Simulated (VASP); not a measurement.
# In3SbAs2 (P3m1) in VASP: relaxation of cell and atoms with r2SCAN

Aim: the relaxation of cell and atoms of In3SbAs2 with r2SCAN.

Program: VASP 6.6.1. These are calculated values, not measurements. Logs are shortened: lines on timing, memory, paths and dates and some standing lists are left out, and cuts for length are marked.

### 1 The cell of the first run

Symmetry: P3m1, No. 156, trigonal system. The conventional cell has a = 4.484 Å, b = 4.484 Å, c = 10.986 Å, α = 90.00°, β = 90.00°, γ = 120.00°. Within 3.5 Å of As (site symmetry 3m) lie 4 In at 2.67 to 2.72 Å. As (site symmetry 3m) has 4 In at 2.69 to 2.72 Å within 3.5 Å. Sb (site symmetry 3m) has 4 In at 2.81 to 2.87 Å within 3.7 Å. Within 3.5 Å of In (site symmetry 3m) lie 4 As at 2.69 to 2.72 Å. In (site symmetry 3m) has 3 As at 2.72 Å and 1 Sb at 2.87 Å within 3.6 Å. In (site symmetry 3m) has 1 As at 2.67 Å and 3 Sb at 2.81 Å within 3.5 Å.

### 2 Relaxation of cell and atoms, r2SCAN

POSCAR

```
In3SbAs2
1.0
    4.4837719820      0.0000000000      0.0000000000
   -2.2418859910      3.8830604412      0.0000000000
    0.0000000000      0.0000000000     10.9857410481
As Sb In
2 1 3
Direct
    0.0000000000      0.0000000000      0.0067908773
    0.3333333333      0.6666666667      0.3274361865
    0.6666666667      0.3333333333      0.6650850861
    0.3333333333      0.6666666667      0.0830015095
    0.6666666667      0.3333333333      0.4040270019
    0.0000000000      0.0000000000      0.7636593387
```

INCAR.step1

```
ALGO = Normal
EDIFF = 1E-4
ENCUT = 600
GGA = PE
ISMEAR = -1
LASPH = T
LCHARG = F
LREAL = F
LWAVE = T
NELM = 100
PREC = Accurate
SIGMA = 0.02
```

INCAR.step2

```
ALGO = Normal
EDIFF = 1E-6
EDIFFG = -0.005
ENCUT = 600
IBRION = 2
ISIF = 3
ISMEAR = -1
ISTART = 1
LASPH = T
LCHARG = F
LMIXTAU = T
LREAL = F
LWAVE = F
METAGGA = R2SCAN
NELM = 100
NSW = 80
PREC = Accurate
SIGMA = 0.02
```

KPOINTS

```
k-points
0
Gamma
  6 6 2
```

Potentials or basis: VASP PAW PBE potentials, release 64 (As, Sb, In_d).

Launch:

```sh
$ cat potpaw_PBE.64/As/POTCAR potpaw_PBE.64/Sb/POTCAR potpaw_PBE.64/In_d/POTCAR > POTCAR
$ cp INCAR.step1 INCAR
$ mpirun -np 1 vasp_std > vasp.out
$ cp INCAR.step2 INCAR
$ mpirun -np 1 vasp_std > vasp.out
```

OUTCAR:

```text
EDIFF = 1E-6
   EDIFFG = -0.005
   ENCUT = 600
   IBRION = 2
   ISIF = 3
   ISMEAR = -1
   ISTART = 1
   LASPH = T
   LREAL = F
   METAGGA = R2SCAN
   NELM = 100
   NSW = 80
   PREC = Accurate

 ion  position               nearest neighbor table
   1  0.000  0.000  0.007-   6 2.67   4 2.72   4 2.72   4 2.72
   2  0.333  0.667  0.327-   4 2.69   5 2.72   5 2.72   5 2.72
   3  0.667  0.333  0.665-   6 2.81   6 2.81   6 2.81   5 2.87
   4  0.333  0.667  0.083-   2 2.69   1 2.72   1 2.72   1 2.72
   5  0.667  0.333  0.404-   2 2.72   2 2.72   2 2.72   3 2.87
   6  0.000  0.000  0.764-   1 2.67   3 2.81   3 2.81   3 2.81

  LATTYP: Found a hexagonal cell.
 ALAT       =     4.4837719820
 C/A-ratio  =     2.4501114446

  Lattice vectors:

 A1 = (   4.4837719820,   0.0000000000,   0.0000000000)
 A2 = (  -2.2418859910,   3.8830604412,   0.0000000000)
 A3 = (   0.0000000000,   0.0000000000,  10.9857410481)

Analysis of symmetry for initial positions (statically):
=====================================================================
 Subroutine PRICEL returns:
 Original cell was already a primitive cell.

 Routine SETGRP: Setting up the symmetry group for a
 hexagonal supercell.

 Subroutine GETGRP returns: Found  6 space group operations
 (whereof  6 operations were pure point group operations)
 out of a pool of 24 trial point group operations.

The static configuration has the point symmetry C_3v.

Analysis of symmetry for dynamics (positions and initial velocities):
=====================================================================
 Subroutine PRICEL returns:
 Original cell was already a primitive cell.

 Routine SETGRP: Setting up the symmetry group for a
 hexagonal supercell.

 Subroutine GETGRP returns: Found  6 space group operations
 (whereof  6 operations were pure point group operations)
 out of a pool of 24 trial point group operations.

The dynamic configuration has the point symmetry C_3v.

 Subroutine INISYM returns: Found  6 space group operations
 (whereof  6 operations are pure point group operations),
 and found     1 'primitive' translations

----------------------------------------------------------------------------------------

                                     Primitive cell

  volume of cell :     191.2701

  direct lattice vectors                    reciprocal lattice vectors
     4.483771982  0.000000000  0.000000000     0.223026506  0.128764413  0.000000000
    -2.241885991  3.883060441  0.000000000     0.000000000  0.257528827  0.000000000
     0.000000000  0.000000000 10.985741048     0.000000000  0.000000000  0.091027086

  length of vectors
     4.483771982  4.483771982 10.985741048     0.257528827  0.257528827  0.091027086

  position of ions in fractional coordinates (direct lattice)
     0.000000000  0.000000000  0.006790877
     0.333333333  0.666666667  0.327436187
     0.666666667  0.333333333  0.665085086
     0.333333333  0.666666667  0.083001510
     0.666666667  0.333333333  0.404027002
     0.000000000  0.000000000  0.763659339

  ion indices of the primitive-cell ions
   primitive index   ion index
                 1           1
                 2           2
                 3           3
                 4           4
                 5           5
                 6           6

----------------------------------------------------------------------------------------

 KPOINTS: k-points

Automatic generation of k-mesh.
 Grid dimensions read from file:
 generate k-points for:    6    6    2

 Generating k-lattice:

  Cartesian coordinates                     Fractional coordinates (reciprocal lattice)
     0.037171084  0.021460736  0.000000000     0.166666667  0.000000000  0.000000000
     0.000000000  0.042921471  0.000000000     0.000000000  0.166666667  0.000000000
     0.000000000  0.000000000  0.045513543     0.000000000  0.000000000  0.500000000

  Length of vectors
     0.042921471  0.042921471  0.045513543

  Shift w.r.t. Gamma in fractional coordinates (k-lattice)
     0.000000000  0.000000000  0.000000000

 Subroutine IBZKPT returns following result:
 ===========================================

 Found     14 irreducible k-points:

 Following reciprocal coordinates:
            Coordinates               Weight
  0.000000  0.000000  0.000000      1.000000
  0.166667  0.000000  0.000000      6.000000
  0.333333  0.000000  0.000000      6.000000
  0.500000  0.000000  0.000000      3.000000
  0.166667  0.166667  0.000000      6.000000
  0.333333  0.166667  0.000000     12.000000
  0.333333  0.333333  0.000000      2.000000
  0.000000  0.000000  0.500000      1.000000
  0.166667  0.000000  0.500000      6.000000
  0.333333  0.000000  0.500000      6.000000
  0.500000  0.000000  0.500000      3.000000
  0.166667  0.166667  0.500000      6.000000
  0.333333  0.166667  0.500000     12.000000
  0.333333  0.333333  0.500000      2.000000
   k-points           NKPTS =     14   k-points in BZ     NKDIM =     14   number of bands    NBANDS=     32
   number of dos      NEDOS =    301   number of ions     NIONS =      6
   total plane-waves  NPLWV = 116640
   dimension x,y,z NGX =    36 NGY =   36 NGZ =   90
   dimension x,y,z NGXF=    72 NGYF=   72 NGZF=  180
   ions per type =               2   1   3
   NGX,Y,Z   is equivalent  to a cutoff of  13.35, 13.35, 13.62 a.u.
   NGXF,Y,Z  is equivalent  to a cutoff of  26.70, 26.70, 27.24 a.u.
 SYSTEM =  unknown system
   PREC   = accura    normal or accurate (medium, high low for compatibility)
   ISTART =      1    job   : 0-new  1-cont  2-samecut
   ICHARG =      0    charge: 1-file 2-atom 10-const
   ISPIN  =      1    spin polarized calculation?
   LNONCOLLINEAR =      F non collinear calculations
   LSORBIT =      F    spin-orbit coupling
   LASPH  =      T    aspherical Exc in radial PAW
   ENCUT  =  600.0 eV  44.10 Ry    6.64 a.u.   8.96  8.96 21.94*2*pi/ulx,y,z
   NELM   =    100;   NELMIN=  2; NELMDL=  0     # of ELM steps
   EDIFF  = 0.1E-05   stopping-criterion for ELM
   LREAL  =      F    real-space projection
   EDIFFG = -.5E-02   stopping-criterion for IOM
   NSW    =     80    number of steps for IOM
   IBRION =      2    ionic relax: 0-MD 1-quasi-New 2-CG
   NFREE  =      1    steps in history (QN), initial steepest desc. (CG)
   ISIF   =      3    stress and relaxation
   ISYM   =      2    0-nonsym 1-usesym 2-fastsym
   POTIM  = 0.5000    time-step for ionic-motion
   TEBEG  =    0.0;   TEEND  =   0.0 temperature during run
   PSTRESS=    0.0 pullay stress
   NELECT =      54.0000    total number of electrons
   NUPDOWN=      -1.0000    fix difference up-down
   EMIN   =  10.00;   EMAX   =-10.00  energy-range for DOS
   EFERMI =   0.00;   METHOD = LEGACY
   ISMEAR =    -1;   SIGMA  =   0.02  broadening in eV -4-tet -1-fermi 0-gaus
   EFERMI_NEDOS =   21; number of points for ismear=-14 and -15
   IALGO  =     38    algorithm
   IMIX   =      4    mixing-type and parameters
     AMIX     =   0.40;   BMIX     =  1.00
     AMIX_MAG =   1.60;   BMIX_MAG =  1.00
  volume/ion in A,a.u.               =      31.88       215.13
  Fermi-wavevector in a.u.,A,eV,Ry     =   1.073966  2.029501 15.692991  1.153402
  Thomas-Fermi vector in A             =   2.209780
   LORBIT       =      0    0 simple, 1 ext, 2 COOP (PROOUT), +10 PAW based schemes
   METAGGA = R2SCAN    functional components
   LHFCALC =     F    Hartree Fock is set to
   AEXX    =    0.0000 exact exchange contribution
   IVDW    =     0    specifies the selected vdW correction
   LEPSILON=     F    determine dielectric tensor
   LRPA    =     F    only Hartree local field effects (RPA)
 conjugate gradient relaxation of ions
 non-spin polarized calculation
  energy-cutoff  :      600.00
  volume of cell :      191.27
 maximum number of plane-waves:      6432
 NGX is ok and might be reduce to    36
   NGX = 17   NGY = 17   NGZ = 43

--------------------------------------- Ionic step        1  -------------------------------------------

 number of electron      54.0000000 magnetization

 Free energy of the ion-electron system (eV)
  ---------------------------------------------------
  ext. energy  EPLUGINS =         0.00000000
  ---------------------------------------------------
  free energy    TOTEN  =      -124.68232751 eV

  energy without entropy =     -124.68150202  energy(sigma->0) =     -124.68191476

------------------------ aborting loop because EDIFF is reached ----------------------------------------

  FORCE on cell =-STRESS in cart. coord.  units (eV):
  Direction    XX          YY          ZZ          XY          YZ          ZX
  --------------------------------------------------------------------------------------
  -------------------------------------------------------------------------------------
  Total       -2.0801838     -2.0801838     -2.0763975      0.0000000      0.0000000     -0.0000000
  in kB      -17.4246984    -17.4246984    -17.3929821      0.0000000      0.0000000     -0.0000000
  external PRESSURE =     -17.4141263 kB  Pullay stress =       0.0000000 kB
[... 101 lines left out ...]
  FREE ENERGIE OF THE ION-ELECTRON SYSTEM (eV)
  ---------------------------------------------------
  free  energy   TOTEN  =      -124.7208290037 eV

  energy  without entropy=     -124.7200195886  energy(sigma->0) =     -124.72042430

[... ionic steps 4 to 12 ...]

--------------------------------------- Ionic step       13  -------------------------------------------

 number of electron      54.0000018 magnetization

------------------------ aborting loop because EDIFF is reached ----------------------------------------

  FORCE on cell =-STRESS in cart. coord.  units (eV):
  Direction    XX          YY          ZZ          XY          YZ          ZX
  --------------------------------------------------------------------------------------
  -------------------------------------------------------------------------------------
  Total        0.0165594      0.0165594      0.0093873     -0.0000000      0.0000000     -0.0000000
  in kB        0.1438754      0.1438754      0.0815612     -0.0000000      0.0000000     -0.0000000
  external PRESSURE =       0.1231040 kB  Pullay stress =       0.0000000 kB
[... 65 lines left out ...]
  energy  without entropy=     -124.7201864362  energy(sigma->0) =     -124.72059312

--------------------------------------- Ionic step       15  -------------------------------------------

 number of electron      54.0000018 magnetization

 Free energy of the ion-electron system (eV)
  ---------------------------------------------------
  ext. energy  EPLUGINS =         0.00000000
  ---------------------------------------------------
  free energy    TOTEN  =      -124.72099837 eV

  energy without entropy =     -124.72018442  energy(sigma->0) =     -124.72059139

 E-fermi :   4.4683     XC(G=0):  -9.3559

 val. band max:        4.4677764908   @ k =   0.0000   0.0000   0.0000
 cond. band min:       4.9397103587   @ k =   0.0000   0.0000   0.5000
 fundamental gap:      0.4719338680
 Fermi energy:         4.4682996398

 k-point     1 :       0.0000    0.0000    0.0000
  band No.  band energies     occupation
      1     -10.8565      2.00000
      2     -10.7983      2.00000
      3     -10.7664      2.00000
      4     -10.7664      2.00000
      5     -10.7392      2.00000
      6     -10.7392      2.00000
[... 512 lines left out ...]
  FREE ENERGIE OF THE ION-ELECTRON SYSTEM (eV)
  ---------------------------------------------------
  free  energy   TOTEN  =      -124.7209983679 eV

  energy  without entropy=     -124.7201844166  energy(sigma->0) =     -124.72059139

 reached required accuracy - stopping structural energy minimisation
```

Wall time 29 min (1 thread of Intel Xeon 6975P-C (Granite Rapids), shared host); peak memory 0.46 GiB.

What came out:

| Property | Result |
| --- | --- |
| Free energy | -124.7210 eV |
| Relaxed volume | 30.75 Å³/atom |
| Relaxed cell | a = 4.429 Å, b = 4.429 Å, c = 10.860 Å, α = 90.00°, β = 90.00°, γ = 120.00° |
| Space group after relaxing (to 0.1 Å) | P3m1 (No. 156) |
| Energy gained by relaxing | 6.4 meV/atom |
| Ionic steps | 15 |
| Pressure after relaxing | 0.0 GPa |
| Band gap on the k mesh | zero (filled and empty bands touch) |

Forces in eV/Å, atoms in the order of the input:
```
As   0.000  0.000  0.000
As   0.000  0.000  0.001
Sb   0.000  0.000  0.001
In   0.000  0.000 -0.003
In   0.000  0.000  0.002
In   0.000  0.000 -0.001
```

The path:
| step | energy change (eV) | largest force (eV/Å) | pressure (GPa) | volume (Å³) |
| --- | --- | --- | --- | --- |
| 1 | 0.0000 | 0.0384 | -1.74 | 191.27 |
| 2 | -0.0323 | 0.0651 | 0.77 | 181.84 |
| 3 | -0.0385 | 0.0341 | -0.01 | 184.45 |
| 4 | -0.0385 | 0.0358 | 0.04 | 184.31 |
| 5 | -0.0386 | 0.0188 | -0.02 | 184.50 |
| 6 | -0.0386 | 0.0149 | -0.03 | 184.55 |
| 7 | -0.0387 | 0.0081 | 0.00 | 184.43 |
| 8 | -0.0387 | 0.0085 | 0.00 | 184.39 |
| 9 | -0.0387 | 0.0107 | 0.02 | 184.30 |
| 10 | -0.0387 | 0.0091 | 0.01 | 184.37 |
| 11 | -0.0387 | 0.0089 | 0.03 | 184.37 |
| 12 | -0.0387 | 0.0091 | 0.01 | 184.38 |
| 13 | -0.0387 | 0.0065 | 0.01 | 184.40 |
| 14 | -0.0387 | 0.0053 | 0.01 | 184.42 |
| 15 | -0.0387 | 0.0025 | -0.01 | 184.48 |

Final structure:
```xyz
6
Lattice="4.4289 0.0000 0.0000 -2.2144 3.8355 0.0000 0.0000 0.0000 10.8600" Properties=species:S:1:pos:R:3 pbc="T T T"
As    0.0000    0.0000    0.0762
As    0.0000    2.5570    3.5545
Sb    2.2144    1.2785    7.2201
In    0.0000    2.5570    0.9022
In    2.2144    1.2785    4.3848
In    0.0000    0.0000    8.2972
```

Caveat: semilocal functionals underestimate gaps, and a narrow one can read as zero; the PAW data sets were made with another functional, which shifts forces and pressure a little; spin-orbit coupling is left out, which moves the levels of the heavy elements.

The gap in the log of VASP goes by the Fermi energy; the results here count the filled bands.